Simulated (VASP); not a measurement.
Set up this calculation in VASP 6.6.1, as the native input.

* Task: relaxation of cell and atoms
* Functional: PBE
* Potentials or basis: VASP PAW PBE potentials, release 64 (Li_sv, Be)
* Cutoff: 600 eV
* k mesh: 16 × 16 × 16
* Occupations: fermi-dirac, width 0.1 eV
* Spin: no spin polarisation
* Target pressure: 20 GPa
* Dipole correction: no
* Further INCAR settings: ALGO = Normal; EDIFF = 1e-06; IBRION = 2; EDIFFG = -0.03; NSW = 80; ISIF = 3

The structure of LiBe lies in POSCAR:

```
LiBe
1.0
    2.8100000000      0.0000000000      0.0000000000
    0.0000000000      2.8100000000      0.0000000000
    0.0000000000      0.0000000000      2.8100000000
Li Be
1 1
Direct
    0.0000000000      0.0000000000      0.0000000000
    0.5000000000      0.5000000000      0.5000000000
```

These files were run (other wordings do the same):

INCAR

```
PREC = Accurate
ENCUT = 600
EDIFF = 1E-6
ISMEAR = -1
SIGMA = 0.1
LREAL = False
LASPH = True
NELM = 60
ALGO = Normal
ISIF = 3
LWAVE = False
LCHARG = False
GGA = PE
IBRION = 2
NSW = 80
EDIFFG = -0.03
PSTRESS = 200.0
```

KPOINTS

```
regular mesh
0
Gamma
  16 16 16
```

Potentials or basis: VASP PAW PBE potentials, release 64 (Li_sv, Be).

The run is started by

```sh
$ cat potpaw_PBE.64/Li_sv/POTCAR potpaw_PBE.64/Be/POTCAR > POTCAR
$ mpirun -np 1 vasp_std > vasp.out
```

It gave:

```yaml
Relaxed_volume: 8.60 Å³/atom
Relaxed_cell: a = 2.582 Å, b = 2.582 Å, c = 2.582 Å, α = 90.00°, β = 90.00°, γ = 90.00°
Space_group_after_relaxing_to_0.1_Å: Pm-3m (No. 221)
Energy_change_on_relaxing_the_run_minimises_the_enthalpy: +129.7 meV/atom
Ionic_steps: 4
Pressure_after_relaxing: 20.0 GPa
Band_gap_on_the_k_mesh: zero (an odd number of electrons rules out a gap without spin polarisation)
```

Caveat: the cutoff is under 1.25 times the usual one of these potentials, so pressure, stress and relaxed cells hold a basis-set (Pulay) error; the cell is relaxed towards a set pressure, so the run minimises the enthalpy, not the energy; the volume moved by over 15 % at a fixed basis, so the end points are rough.

It took 55 s on 1 thread of Intel(R) Xeon(R) Processor (Emerald Rapids), with other jobs on the host, peak memory 0.16 GiB.
